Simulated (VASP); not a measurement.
# Sm (P6_3/mmc) in VASP: a series of runs

Sm is run at these levels: PBEsol; tasks: single point.

All numbers are computed with VASP 6.6.1; they aren't measurements. Logs are shortened: lines on timing, memory, paths and dates and some standing lists are left out, and cuts for length are marked.

**1. The cell of the first run**

Symmetry: P6_3/mmc, No. 194, hexagonal system. Conventional cell: a = 3.644 Å, b = 3.644 Å, c = 5.876 Å, α = 90.00°, β = 90.00°, γ = 120.00°. Sm (site symmetry -6m2) has 12 Sm at 3.61 to 3.64 Å within 4.7 Å.

This isn't the form of Sm at room conditions, which is rhombohedral.

**2. Single point, PBEsol, collinear spin, ferromagnetic start**

Input file INCAR:

```
SYSTEM = Sm
ALGO     = Normal         ! electronic algorithm
EDIFF    = 1E-6           ! SCF threshold, eV
ENCUT    = 520            ! plane-wave cutoff, eV
GGA      = PS             ! functional
ISIF     = 2              ! what is computed and relaxed
ISMEAR   = -1             ! smearing method
ISPIN    = 2              ! spin polarisation
LASPH    = .True.         ! aspherical terms in the spheres
LCHARG   = .False.        ! write CHGCAR
LMAXMIX  = 6              ! l up to which the mixer works
LORBIT   = 11             ! projections on sites
LREAL    = .False.        ! projectors in reciprocal space
LWAVE    = .False.        ! write WAVECAR
MAGMOM   = 5 5            ! initial moments
NBANDS   = 27             ! bands
NELM     = 150            ! most SCF steps
PREC     = Accurate       ! precision mode
SIGMA    = 0.05           ! smearing width, eV
```

Input file KPOINTS:

```
k-points
0
Gamma
  7 7 4
  0 0 0
```

Input file POSCAR:

```
Sm
1.0
    3.6440000000      0.0000000000      0.0000000000
   -1.8220000000      3.1557965714      0.0000000000
    0.0000000000      0.0000000000      5.8760000000
Sm
2
Direct
    0.6666666667      0.3333333333      0.7500000000
    0.3333333333      0.6666666667      0.2500000000
```

Potentials or basis: VASP PAW PBE potentials, release 64 (Sm).

Run with:

```sh
$ cat potpaw_PBE.64/Sm/POTCAR > POTCAR
$ mpirun -np 1 vasp_std > vasp.out
```

OUTCAR:

```text
SYSTEM = Sm
   EDIFF = 1E-6
   ENCUT = 520
   GGA = PS
   ISIF = 2
   ISMEAR = -1
   ISPIN = 2
   LASPH = .True.
   LORBIT = 11
   LREAL = .False.
   NELM = 150
   PREC = Accurate

 ion  position               nearest neighbor table
   1  0.667  0.333  0.750-
   2  0.333  0.667  0.250-

  LATTYP: Found a hexagonal cell.
 ALAT       =     3.6440000000
 C/A-ratio  =     1.6125137212

  Lattice vectors:

 A1 = (   3.6440000000,   0.0000000000,   0.0000000000)
 A2 = (  -1.8220000000,   3.1557965714,   0.0000000000)
 A3 = (   0.0000000000,   0.0000000000,   5.8760000000)

Analysis of symmetry for initial positions (statically):
=====================================================================
 Subroutine PRICEL returns:
 Original cell was already a primitive cell.

 Routine SETGRP: Setting up the symmetry group for a
 hexagonal supercell.

 Subroutine GETGRP returns: Found 24 space group operations
 (whereof 12 operations were pure point group operations)
 out of a pool of 24 trial point group operations.

The static configuration has the point symmetry D_3d.
 The point group associated with its full space group is D_6h.

Analysis of symmetry for dynamics (positions and initial velocities):
=====================================================================
 Subroutine PRICEL returns:
 Original cell was already a primitive cell.

 Routine SETGRP: Setting up the symmetry group for a
 hexagonal supercell.

 Subroutine GETGRP returns: Found 24 space group operations
 (whereof 12 operations were pure point group operations)
 out of a pool of 24 trial point group operations.

The dynamic configuration has the point symmetry D_3d.
 The point group associated with its full space group is D_6h.

Analysis of structural, dynamic, and magnetic symmetry:
=====================================================================
 Subroutine PRICEL returns:
 Original cell was already a primitive cell.

 Routine SETGRP: Setting up the symmetry group for a
 hexagonal supercell.

 Subroutine GETGRP returns: Found 24 space group operations
 (whereof 12 operations were pure point group operations)
 out of a pool of 24 trial point group operations.

The overall configuration has the point symmetry D_3d.
 The point group associated with its full space group is D_6h.

 Subroutine INISYM returns: Found 24 space group operations
 (whereof 12 operations are pure point group operations),
 and found     1 'primitive' translations

----------------------------------------------------------------------------------------

                                     Primitive cell

  volume of cell :      67.5724

  direct lattice vectors                    reciprocal lattice vectors
     3.644000000  0.000000000  0.000000000     0.274423710  0.158438603  0.000000000
    -1.822000000  3.155796571  0.000000000     0.000000000  0.316877206  0.000000000
     0.000000000  0.000000000  5.876000000     0.000000000  0.000000000  0.170183799

  length of vectors
     3.644000000  3.644000000  5.876000000     0.316877206  0.316877206  0.170183799

  position of ions in fractional coordinates (direct lattice)
     0.666666667  0.333333333  0.750000000
     0.333333333  0.666666667  0.250000000

  ion indices of the primitive-cell ions
   primitive index   ion index
                 1           1
                 2           2

----------------------------------------------------------------------------------------

 KPOINTS: k-points

Automatic generation of k-mesh.
 Grid dimensions read from file:
 generate k-points for:    7    7    4

 Generating k-lattice:

  Cartesian coordinates                     Fractional coordinates (reciprocal lattice)
     0.039203387  0.022634086  0.000000000     0.142857143  0.000000000  0.000000000
     0.000000000  0.045268172  0.000000000     0.000000000  0.142857143  0.000000000
     0.000000000  0.000000000  0.042545950     0.000000000  0.000000000  0.250000000

  Length of vectors
     0.045268172  0.045268172  0.042545950

  Shift w.r.t. Gamma in fractional coordinates (k-lattice)
     0.000000000  0.000000000  0.000000000

 Subroutine IBZKPT returns following result:
 ===========================================

 Found     24 irreducible k-points:

 Following reciprocal coordinates:
            Coordinates               Weight
  0.000000  0.000000  0.000000      1.000000
  0.142857 -0.000000  0.000000      6.000000
  0.285714  0.000000  0.000000      6.000000
  0.428571 -0.000000  0.000000      6.000000
  0.142857  0.142857  0.000000      6.000000
  0.285714  0.142857  0.000000     12.000000
[... 16 lines left out ...]
  0.428571  0.142857  0.500000      6.000000
  0.285714  0.285714  0.500000      6.000000
   k-points           NKPTS =     24   k-points in BZ     NKDIM =     24   number of bands    NBANDS=     27
   number of dos      NEDOS =    301   number of ions     NIONS =      2
   total plane-waves  NPLWV =  37632
   dimension x,y,z NGX =    28 NGY =   28 NGZ =   48
   dimension x,y,z NGXF=    56 NGYF=   56 NGZF=   96
   ions per type =               2
   NGX,Y,Z   is equivalent  to a cutoff of  12.77, 12.77, 13.58 a.u.
   NGXF,Y,Z  is equivalent  to a cutoff of  25.55, 25.55, 27.16 a.u.
 SYSTEM =  Sm
   PREC   = accura    normal or accurate (medium, high low for compatibility)
   ISTART =      0    job   : 0-new  1-cont  2-samecut
   ICHARG =      2    charge: 1-file 2-atom 10-const
   ISPIN  =      2    spin polarized calculation?
   LNONCOLLINEAR =      F non collinear calculations
   LSORBIT =      F    spin-orbit coupling
   LASPH  =      T    aspherical Exc in radial PAW
   ENCUT  =  520.0 eV  38.22 Ry    6.18 a.u.   6.78  6.78 10.93*2*pi/ulx,y,z
   NELM   =    150;   NELMIN=  2; NELMDL= -5     # of ELM steps
   EDIFF  = 0.1E-05   stopping-criterion for ELM
   LREAL  =      F    real-space projection
   EDIFFG = 0.1E-04   stopping-criterion for IOM
   NSW    =      0    number of steps for IOM
   IBRION =     -1    ionic relax: 0-MD 1-quasi-New 2-CG
   NFREE  =      0    steps in history (QN), initial steepest desc. (CG)
   ISIF   =      2    stress and relaxation
   ISYM   =      2    0-nonsym 1-usesym 2-fastsym
   POTIM  = 0.5000    time-step for ionic-motion
   TEBEG  =    0.0;   TEEND  =   0.0 temperature during run
   PSTRESS=    0.0 pullay stress
   NELECT =      32.0000    total number of electrons
   NUPDOWN=      -1.0000    fix difference up-down
   EMIN   =  10.00;   EMAX   =-10.00  energy-range for DOS
   EFERMI =   0.00;   METHOD = LEGACY
   ISMEAR =    -1;   SIGMA  =   0.05  broadening in eV -4-tet -1-fermi 0-gaus
   EFERMI_NEDOS =   21; number of points for ismear=-14 and -15
   IALGO  =     38    algorithm
   IMIX   =      4    mixing-type and parameters
     AMIX     =   0.40;   BMIX     =  1.00
     AMIX_MAG =   1.60;   BMIX_MAG =  1.00
  volume/ion in A,a.u.               =      33.79       228.00
  Fermi-wavevector in a.u.,A,eV,Ry     =   1.276052  2.411389 22.154492  1.628309
  Thomas-Fermi vector in A             =   2.408730
   LORBIT       =     11    0 simple, 1 ext, 2 COOP (PROOUT), +10 PAW based schemes
   GGA     = PS    functional components
   LHFCALC =     F    Hartree Fock is set to
   AEXX    =    0.0000 exact exchange contribution
   IVDW    =     0    specifies the selected vdW correction
   LEPSILON=     F    determine dielectric tensor
   LRPA    =     F    only Hartree local field effects (RPA)
 spin polarized calculation
  energy-cutoff  :      520.00
  volume of cell :       67.57
 maximum number of plane-waves:      1840
 NGX is ok and might be reduce to    28

 number of electron      31.9999999 magnetization      13.2485174

 Free energy of the ion-electron system (eV)
  ---------------------------------------------------
  ext. energy  EPLUGINS =         0.00000000
  ---------------------------------------------------
  free energy    TOTEN  =       -19.27635775 eV

  energy without entropy =      -19.12724666  energy(sigma->0) =      -19.20180221

 E-fermi :   2.9793     XC(G=0):  -9.9129

 val. band max:        2.9767898039   @ k =   0.2857   0.1429   0.0000
 cond. band min:       2.9818566869   @ k =   0.4286  -0.0000   0.5000
 fundamental gap:      0.0050668829
 Fermi energy:         2.9793185691

 spin component 1

 k-point     1 :       0.0000    0.0000    0.0000
  band No.  band energies     occupation
      1     -37.0265      1.00000
      2     -36.9176      1.00000
      3     -17.1834      1.00000
      4     -16.3091      1.00000
      5     -16.3091      1.00000
      6     -16.1712      1.00000
[... 19 lines left out ...]
     26       4.7372      0.00000
     27       4.7381      0.00000

 k-point     2 :       0.1429   -0.0000    0.0000
  band No.  band energies     occupation
      1     -37.0097      1.00000
      2     -36.9102      1.00000
      3     -17.1204      1.00000
      4     -16.4556      1.00000
      5     -16.3547      1.00000
      6     -16.3222      1.00000
[... 19 lines left out ...]
     26       4.0515      0.00000
     27       4.9678      0.00000

 k-point     3 :       0.2857    0.0000    0.0000
  band No.  band energies     occupation
      1     -36.9693      1.00000
      2     -36.8956      1.00000
      3     -16.9563      1.00000
      4     -16.7792      1.00000
      5     -16.6336      1.00000
      6     -16.4497      1.00000
[... 593 lines left out ...]
  band No.  band energies     occupation
      1     -36.9040      1.00000
      2     -36.9040      1.00000
      3     -17.0777      1.00000
      4     -17.0777      1.00000
      5     -16.5610      1.00000
      6     -16.5610      1.00000
[... 19 lines left out ...]
     26       3.3841      0.00030
     27       4.3677      0.00000

 k-point    24 :       0.2857    0.2857    0.5000
  band No.  band energies     occupation
      1     -36.9012      1.00000
      2     -36.9012      1.00000
      3     -16.9980      1.00000
      4     -16.9980      1.00000
      5     -16.6976      1.00000
      6     -16.6976      1.00000
[... 19 lines left out ...]
     26       3.4361      0.00011
     27       3.8741      0.00000
 Fermi energy:         2.9793185691

 spin component 2

 k-point     1 :       0.0000    0.0000    0.0000
  band No.  band energies     occupation
      1     -34.3413      1.00000
      2     -34.2133      1.00000
      3     -15.1781      1.00000
      4     -14.1962      1.00000
      5     -14.1962      1.00000
      6     -14.0434      1.00000
[... 19 lines left out ...]
     26       7.1793      0.00000
     27       7.1965      0.00000

 k-point     2 :       0.1429   -0.0000    0.0000
  band No.  band energies     occupation
      1     -34.3214      1.00000
      2     -34.2045      1.00000
      3     -15.1074      1.00000
      4     -14.3641      1.00000
      5     -14.2484      1.00000
      6     -14.2160      1.00000
[... 19 lines left out ...]
     26       7.0848      0.00000
     27       7.0893      0.00000

 k-point     3 :       0.2857    0.0000    0.0000
  band No.  band energies     occupation
      1     -34.2738      1.00000
      2     -34.1872      1.00000
      3     -14.9224      1.00000
      4     -14.7333      1.00000
      5     -14.5678      1.00000
      6     -14.3563      1.00000
[... 594 lines left out ...]
      1     -34.1969      1.00000
      2     -34.1969      1.00000
      3     -15.0641      1.00000
      4     -15.0641      1.00000
      5     -14.4844      1.00000
      6     -14.4844      1.00000
[... 19 lines left out ...]
     26       6.9067      0.00000
     27       7.1028      0.00000

 k-point    24 :       0.2857    0.2857    0.5000
  band No.  band energies     occupation
      1     -34.1936      1.00000
      2     -34.1936      1.00000
      3     -14.9720      1.00000
      4     -14.9720      1.00000
      5     -14.6427      1.00000
      6     -14.6427      1.00000
[... 19 lines left out ...]
     26       6.9296      0.00000
     27       6.9508      0.00000

------------------------ aborting loop because EDIFF is reached ----------------------------------------

  FORCE on cell =-STRESS in cart. coord.  units (eV):
  Direction    XX          YY          ZZ          XY          YZ          ZX
  --------------------------------------------------------------------------------------
  -------------------------------------------------------------------------------------
  Total        0.2187118      0.2187118      0.1854522      0.0000000      0.0000000     -0.0000000
  in kB        5.1857743      5.1857743      4.3971705      0.0000000      0.0000000     -0.0000000
  external PRESSURE =       4.9229064 kB  Pullay stress =       0.0000000 kB

 VOLUME and BASIS-vectors are now :
 -----------------------------------------------------------------------------
  energy-cutoff  :      520.00
  volume of cell :       67.57
      direct lattice vectors                 reciprocal lattice vectors
     3.644000000  0.000000000  0.000000000     0.274423710  0.158438603  0.000000000
    -1.822000000  3.155796571  0.000000000     0.000000000  0.316877206  0.000000000
     0.000000000  0.000000000  5.876000000     0.000000000  0.000000000  0.170183799

 POSITION                                       TOTAL-FORCE (eV/Angst)
 -----------------------------------------------------------------------------------
      1.82200      1.05193      4.40700        -0.000000     -0.000000      0.000000
     -0.00000      2.10386      1.46900         0.000000      0.000000      0.000000
 -----------------------------------------------------------------------------------
    total drift:                               -0.000000      0.000000     -0.000000

  FREE ENERGIE OF THE ION-ELECTRON SYSTEM (eV)
  ---------------------------------------------------
  free  energy   TOTEN  =       -19.2763577542 eV

  energy  without entropy=      -19.1272466623  energy(sigma->0) =      -19.20180221

 total charge

# of ion       s       p       d       f       tot
--------------------------------------------------
    1        2.075   5.584   0.466   5.511  13.635
    2        2.075   5.584   0.466   5.511  13.635
--------------------------------------------------
tot          4.149  11.167   0.931  11.023  27.270

 magnetization (x)

# of ion       s       p       d       f       tot
--------------------------------------------------
    1        0.003  -0.043   0.270   5.506   5.736
    2        0.003  -0.043   0.270   5.506   5.736
--------------------------------------------------
tot          0.006  -0.086   0.540  11.012  11.472
```

Run time: 2.5 min. Hardware: 1 thread of AMD EPYC 9R45 (Zen 5), shared host; peak memory 0.23 GiB.

What came out:

```yaml
Free_energy: -19.2764 eV
Pressure: 0.5 GPa
Net_moment: 13.25 μB per cell
Site_moments: Sm +5.74 μB
Valence_electrons_inside_the_program's_atomic_spheres: Sm 13.63
```

Caveat: the magnetic or orbital state may not be the lowest; the PAW data sets were made with another functional, which shifts forces and pressure a little; spin-orbit coupling is left out, which moves the levels of the heavy elements; semilocal functionals describe open f shells poorly, which spoils levels, moments and volumes. The state reached can hang on the start; a lower one may exist.

**3. Single point, PBEsol, collinear spin, antiferromagnetic start**

Input file INCAR:

```
PREC = Accurate
ENCUT = 520
EDIFF = 1E-6
ISMEAR = -1
SIGMA = 0.05
LREAL = False
LASPH = True
NELM = 150
ALGO = Normal
ISIF = 2
LWAVE = False
LCHARG = False
ISPIN = 2
MAGMOM = 5 -5
LORBIT = 11
LMAXMIX = 6
GGA = PS
NBANDS = 27
```

Input file KPOINTS:

```
regular mesh
0
Gamma
  7 7 4
```

POSCAR is that of step 2.

Potentials or basis: VASP PAW PBE potentials, release 64 (Sm).

Run with:

```sh
$ cat potpaw_PBE.64/Sm/POTCAR > POTCAR
$ mpirun -np 1 vasp_std > vasp.out
```

It took 2.5 min on 1 thread of AMD EPYC 9R45 (Zen 5), shared host; peak memory 0.23 GiB.

The run converged. Its results:

```yaml
Free_energy: -19.1244 eV
Pressure: 0.2 GPa
Band_gap_on_the_k_mesh: zero (filled and empty bands overlap)
Net_moment: 0.00 μB per cell
Site_moments: Sm +5.56, -5.56 μB
Valence_electrons_inside_the_program's_atomic_spheres: Sm 13.62
```

Stress tensor (GPa, compression positive):
```
-0.66  0.00  0.00
 0.00 -0.66  0.00
 0.00  0.00  1.81
```

Levels at points of the mesh, in eV from the Fermi level:
Spin up:
| k point | band 15 | band 16 | band 17 | band 18 | band 19 | band 20 |
| --- | --- | --- | --- | --- | --- | --- |
| (0.00, 0.00, 0.00) | -0.14 | -0.12 | -0.12 | 2.04 | 2.04 | 2.20 |
| (0.00, 0.00, 0.50) | -0.13 | -0.13 | -0.12 | 1.21 | 1.83 | 1.92 |
Spin down:
```tsv
k point	band 13	band 14	band 15	band 16	band 17	band 18	band 19	band 20	band 21	band 22
(0.00, 0.00, 0.00)	-0.18	-0.14	-0.14	-0.12	-0.12	2.04	2.04	2.20	2.46	3.25
(0.00, 0.00, 0.50)	-0.18	-0.18	-0.13	-0.13	-0.12	1.21	1.83	1.92	1.92	2.64
```

Caveat: the magnetic or orbital state may not be the lowest; the antiferromagnetic order is the one typed at the start, and another may lie lower; the PAW data sets were made with another functional, which shifts forces and pressure a little; spin-orbit coupling is left out, which moves the levels of the heavy elements; semilocal functionals describe open f shells poorly, which spoils levels, moments and volumes.
